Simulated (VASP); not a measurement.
# MoSeS in VASP: single point with PBEsol+D3(BJ)

Aim: the single point of MoSeS with PBEsol+D3(BJ).

Program: VASP 6.6.1. These are calculated values, not measurements. Logs are shortened: lines on timing, memory, paths and dates and some standing lists are left out, and cuts for length are marked.

**1. The cell of the first run**

The cell holds a slab with vacuum, 3 atoms: a = 3.176 Å, b = 3.176 Å, c = 32.675 Å, α = 90.00°, β = 90.00°, γ = 120.00°.

**2. Single point, PBEsol+D3(BJ)**

INCAR reads:

```
SYSTEM = MoSeS
ALGO     = Normal         ! electronic algorithm
DIPOL    = 0.5 0.5 0.723
EDIFF    = 1E-6           ! SCF threshold, eV
ENCUT    = 400            ! plane-wave cutoff, eV
GGA      = PS             ! functional
GGA_COMPAT= .FALSE.      
IDIPOL   = 3            
ISIF     = 2              ! what is computed and relaxed
ISMEAR   = 0              ! smearing method
IVDW     = 12             ! dispersion correction
LASPH    = .TRUE.         ! aspherical terms in the spheres
LCHARG   = .FALSE.        ! write CHGCAR
LDIPOL   = .TRUE.       
LREAL    = .FALSE.        ! projectors in reciprocal space
LWAVE    = .FALSE.        ! write WAVECAR
NBANDS   = 20             ! bands
NELM     = 120            ! most SCF steps
NELMDL   = -8           
PREC     = Accurate       ! precision mode
SIGMA    = 0.04           ! smearing width, eV
```

KPOINTS reads:

```
k-points
0
G
  12 12 1
  0 0 0
```

POSCAR reads:

```
MoSeS
1.0
    3.1756146143      0.0000000000      0.0000000000
   -1.5878073072      2.7501629286      0.0000000000
    0.0000000000      0.0000000000     32.6745387283
S Mo Se
1 1 1
Direct
    0.3333333333      0.6666666667      0.6738588508
    1.0000000000      0.0000000000      0.7217950567
    0.3333333333      0.6666666667      0.7739792709
```

Potentials or basis: VASP PAW PBE potentials, release 64 (S, Mo_sv, Se).

Run with:

```console
$ cat potpaw_PBE.64/S/POTCAR potpaw_PBE.64/Mo_sv/POTCAR potpaw_PBE.64/Se/POTCAR > POTCAR
$ mpirun -np 1 vasp_std > vasp.out
```

OUTCAR:

```text
SYSTEM = MoSeS
   EDIFF = 1E-6
   ENCUT = 400
   GGA = PS
   ISIF = 2
   ISMEAR = 0
   IVDW = 12
   LASPH = .TRUE.
   LREAL = .FALSE.
   NELM = 120
   NELMDL = -8
   PREC = Accurate
 IVDW          = 12

 ion  position               nearest neighbor table
   1  0.333  0.667  0.674-   2 2.41   2 2.41   2 2.41
   2  0.000  0.000  0.722-   1 2.41   1 2.41   1 2.41   3 2.50   3 2.50   3 2.50
   3  0.333  0.667  0.774-   2 2.50   2 2.50   2 2.50

  LATTYP: Found a hexagonal cell.
 ALAT       =     3.1756146143
 C/A-ratio  =    10.2892015238

  Lattice vectors:

 A1 = (   3.1756146143,   0.0000000000,   0.0000000000)
 A2 = (  -1.5878073072,   2.7501629286,   0.0000000000)
 A3 = (   0.0000000000,   0.0000000000,  32.6745387283)

Analysis of symmetry for initial positions (statically):
=====================================================================
 Subroutine PRICEL returns:
 Original cell was already a primitive cell.

 Routine SETGRP: Setting up the symmetry group for a
 hexagonal supercell.

 Subroutine GETGRP returns: Found  6 space group operations
 (whereof  6 operations were pure point group operations)
 out of a pool of 24 trial point group operations.

The static configuration has the point symmetry C_3v.

Analysis of symmetry for dynamics (positions and initial velocities):
=====================================================================
 Subroutine PRICEL returns:
 Original cell was already a primitive cell.

 Routine SETGRP: Setting up the symmetry group for a
 hexagonal supercell.

 Subroutine GETGRP returns: Found  6 space group operations
 (whereof  6 operations were pure point group operations)
 out of a pool of 24 trial point group operations.

The dynamic configuration has the point symmetry C_3v.

 Subroutine INISYM returns: Found  6 space group operations
 (whereof  6 operations are pure point group operations),
 and found     1 'primitive' translations

----------------------------------------------------------------------------------------

                                     Primitive cell

  volume of cell :     285.3617

  direct lattice vectors                    reciprocal lattice vectors
     3.175614614  0.000000000  0.000000000     0.314899672  0.181807410  0.000000000
    -1.587807307  2.750162929  0.000000000     0.000000000  0.363614821  0.000000000
     0.000000000  0.000000000 32.674538728     0.000000000  0.000000000  0.030604870

  length of vectors
     3.175614614  3.175614614 32.674538728     0.363614821  0.363614821  0.030604870

  position of ions in fractional coordinates (direct lattice)
     0.333333333  0.666666667  0.673858851
     0.000000000  0.000000000  0.721795057
     0.333333333  0.666666667  0.773979271

  ion indices of the primitive-cell ions
   primitive index   ion index
                 1           1
                 2           2
                 3           3

----------------------------------------------------------------------------------------

 KPOINTS: k-points

Automatic generation of k-mesh.
 Grid dimensions read from file:
 generate k-points for:   12   12    1

 Generating k-lattice:

  Cartesian coordinates                     Fractional coordinates (reciprocal lattice)
     0.026241639  0.015150618  0.000000000     0.083333333  0.000000000  0.000000000
     0.000000000  0.030301235  0.000000000     0.000000000  0.083333333  0.000000000
     0.000000000  0.000000000  0.030604870     0.000000000  0.000000000  1.000000000

  Length of vectors
     0.030301235  0.030301235  0.030604870

  Shift w.r.t. Gamma in fractional coordinates (k-lattice)
     0.000000000  0.000000000  0.000000000

 Subroutine IBZKPT returns following result:
 ===========================================

 Found     19 irreducible k-points:

 Following reciprocal coordinates:
            Coordinates               Weight
  0.000000  0.000000  0.000000      1.000000
  0.083333  0.000000  0.000000      6.000000
  0.166667 -0.000000  0.000000      6.000000
  0.250000  0.000000  0.000000      6.000000
  0.333333 -0.000000  0.000000      6.000000
  0.416667  0.000000  0.000000      6.000000
[... 11 lines left out ...]
  0.333333  0.250000  0.000000     12.000000
  0.333333  0.333333  0.000000      2.000000
   k-points           NKPTS =     19   k-points in BZ     NKDIM =     19   number of bands    NBANDS=     20
   number of dos      NEDOS =    301   number of ions     NIONS =      3
   total plane-waves  NPLWV = 124416
   dimension x,y,z NGX =    24 NGY =   24 NGZ =  216
   dimension x,y,z NGXF=    48 NGYF=   48 NGZF=  432
   ions per type =               1   1   1
   NGX,Y,Z   is equivalent  to a cutoff of  12.56, 12.56, 10.99 a.u.
   NGXF,Y,Z  is equivalent  to a cutoff of  25.13, 25.13, 21.98 a.u.
 SYSTEM =  MoSeS
   PREC   = accura    normal or accurate (medium, high low for compatibility)
   ISTART =      0    job   : 0-new  1-cont  2-samecut
   ICHARG =      2    charge: 1-file 2-atom 10-const
   ISPIN  =      1    spin polarized calculation?
   LNONCOLLINEAR =      F non collinear calculations
   LSORBIT =      F    spin-orbit coupling
   LASPH  =      T    aspherical Exc in radial PAW
   ENCUT  =  400.0 eV  29.40 Ry    5.42 a.u.   5.18  5.18 53.28*2*pi/ulx,y,z
   NELM   =    120;   NELMIN=  2; NELMDL= -8     # of ELM steps
   EDIFF  = 0.1E-05   stopping-criterion for ELM
   LREAL  =      F    real-space projection
   EDIFFG = 0.1E-04   stopping-criterion for IOM
   NSW    =      0    number of steps for IOM
   IBRION =     -1    ionic relax: 0-MD 1-quasi-New 2-CG
   NFREE  =      0    steps in history (QN), initial steepest desc. (CG)
   ISIF   =      2    stress and relaxation
   ISYM   =      2    0-nonsym 1-usesym 2-fastsym
   POTIM  = 0.5000    time-step for ionic-motion
   TEBEG  =    0.0;   TEEND  =   0.0 temperature during run
   PSTRESS=    0.0 pullay stress
   NELECT =      26.0000    total number of electrons
   NUPDOWN=      -1.0000    fix difference up-down
   EMIN   =  10.00;   EMAX   =-10.00  energy-range for DOS
   EFERMI =   0.00;   METHOD = LEGACY
   ISMEAR =     0;   SIGMA  =   0.04  broadening in eV -4-tet -1-fermi 0-gaus
   EFERMI_NEDOS =   21; number of points for ismear=-14 and -15
   IALGO  =     38    algorithm
   IMIX   =      4    mixing-type and parameters
     AMIX     =   0.40;   BMIX     =  1.00
     AMIX_MAG =   1.60;   BMIX_MAG =  1.00
  volume/ion in A,a.u.               =      95.12       641.91
  Fermi-wavevector in a.u.,A,eV,Ry     =   0.736661  1.392087  7.383456  0.542669
  Thomas-Fermi vector in A             =   1.830154
   LORBIT       =      0    0 simple, 1 ext, 2 COOP (PROOUT), +10 PAW based schemes
   GGA     = PS    functional components
   LHFCALC =     F    Hartree Fock is set to
   AEXX    =    0.0000 exact exchange contribution
   IVDW    =    12    specifies the selected vdW correction
   LEPSILON=     F    determine dielectric tensor
   LRPA    =     F    only Hartree local field effects (RPA)
 non-spin polarized calculation
 Gauss-broadening in eV      SIGMA  =   0.04
  energy-cutoff  :      400.00
  volume of cell :      285.36
 maximum number of plane-waves:      5227
 NGX is ok and might be reduce to    24
   NGX = 11   NGY = 11   NGZ =107

 number of electron      26.0000002 magnetization

 dipolmoment           0.000000      0.000000     -0.033086 electrons x Angstroem

 Free energy of the ion-electron system (eV)
  ---------------------------------------------------
  ext. energy  EPLUGINS =         0.00000000
  ---------------------------------------------------
  free energy    TOTEN  =       -22.46440520 eV

  energy without entropy =      -22.46440520  energy(sigma->0) =      -22.46440520

 E-fermi :  -2.8746     XC(G=0):  -2.4661

 val. band max:       -3.2165249283   @ k =   0.3333   0.3333   0.0000
 cond. band min:      -1.5511263208   @ k =   0.1667   0.1667   0.0000
 fundamental gap:      1.6653986075
 Fermi energy:        -2.8745511164

 k-point     1 :       0.0000    0.0000    0.0000
  band No.  band energies     occupation
      1     -63.8887      2.00000
      2     -38.1213      2.00000
      3     -37.8425      2.00000
      4     -37.8425      2.00000
      5     -17.6736      2.00000
      6     -16.3185      2.00000
[... 12 lines left out ...]
     19       2.2167      0.00000
     20       2.3619      0.00000

 k-point     2 :       0.0833    0.0000    0.0000
  band No.  band energies     occupation
      1     -63.8861      2.00000
      2     -38.1160      2.00000
      3     -37.8687      2.00000
      4     -37.8484      2.00000
      5     -17.5664      2.00000
      6     -16.2625      2.00000
[... 12 lines left out ...]
     19       2.3649      0.00000
     20       2.5177      0.00000

 k-point     3 :       0.1667   -0.0000    0.0000
  band No.  band energies     occupation
      1     -63.8789      2.00000
      2     -38.1014      2.00000
      3     -37.9400      2.00000
      4     -37.8646      2.00000
      5     -17.2593      2.00000
      6     -16.1023      2.00000
[... 12 lines left out ...]
     19       2.7809      0.00000
     20       2.9253      0.00000

 k-point     4 :       0.2500    0.0000    0.0000
  band No.  band energies     occupation
      1     -63.8692      2.00000
      2     -38.0816      2.00000
      3     -38.0363      2.00000
      4     -37.8869      2.00000
      5     -16.7975      2.00000
      6     -15.8635      2.00000
[... 314 lines left out ...]
 k-point    18 :       0.3333    0.2500    0.0000
  band No.  band energies     occupation
      1     -63.8460      2.00000
      2     -38.1585      2.00000
      3     -38.0421      2.00000
      4     -38.0343      2.00000
      5     -15.4383      2.00000
      6     -15.1074      2.00000
[... 12 lines left out ...]
     19       4.7228      0.00000
     20       5.8113      0.00000

 k-point    19 :       0.3333    0.3333    0.0000
  band No.  band energies     occupation
      1     -63.8447      2.00000
      2     -38.1290      2.00000
      3     -38.0875      2.00000
      4     -38.0317      2.00000
      5     -15.3543      2.00000
      6     -15.0460      2.00000
[... 12 lines left out ...]
     19       3.8928      0.00000
     20       6.1787      0.00000

------------------------ aborting loop because EDIFF is reached ----------------------------------------

 vacuum level on the upper side and lower side of the slab       (xc-potential included)        -0.419         0.253

 Edisp (eV)   -0.80877

 E8    (eV) :    -0.5419

  FORCE on cell =-STRESS in cart. coord.  units (eV):
  Direction    XX          YY          ZZ          XY          YZ          ZX
  --------------------------------------------------------------------------------------
  -------------------------------------------------------------------------------------
  Total      -0.39947    -0.39947    -1.05798     0.00000     0.00000     0.00000
  in kB      -2.24287    -2.24287    -5.94007     0.00000     0.00000     0.00000
  external pressure =       -3.48 kB  Pullay stress =        0.00 kB

 VOLUME and BASIS-vectors are now :
 -----------------------------------------------------------------------------
  energy-cutoff  :      400.00
  volume of cell :      285.36
      direct lattice vectors                 reciprocal lattice vectors
     3.175614614  0.000000000  0.000000000     0.314899672  0.181807410  0.000000000
    -1.587807307  2.750162929  0.000000000     0.000000000  0.363614821  0.000000000
     0.000000000  0.000000000 32.674538728     0.000000000  0.000000000  0.030604870

 POSITION                                       TOTAL-FORCE (eV/Angst)
 -----------------------------------------------------------------------------------
     -0.00000      1.83344     22.01803        -0.000000      0.000000      0.578143
      0.00000      0.00000     23.58432        -0.000000     -0.000000     -0.556900
     -0.00000      1.83344     25.28942         0.000000     -0.000000     -0.021243
 -----------------------------------------------------------------------------------
    total drift:                                0.000000     -0.000000      0.000458

  FREE ENERGIE OF THE ION-ELECTRON SYSTEM (eV)
  ---------------------------------------------------
  free  energy   TOTEN  =       -23.2731754292 eV

  energy  without entropy=      -23.2731754292  energy(sigma->0) =      -23.27317543

 vacuum level on the upper side and lower side of the slab         1.995         2.688
```

It took 2.5 min on 1 thread of Intel Xeon 8481C, shared host; peak memory 0.37 GiB.

Results:

| Item | Value |
| --- | --- |
| Free energy | -23.2732 eV |
| Largest force | 0.578 eV/Å |
| Band gap on the k mesh | 1.67 eV (least direct gap 1.82 eV) |
| Dispersion energy per atom | -0.270 eV |

Forces on the atoms (eV/Å):
```
S    0.000  0.000  0.578
Mo   0.000  0.000 -0.557
Se   0.000  0.000 -0.021
```

Caveat: the PAW data sets were made with another functional, which shifts forces and pressure a little.
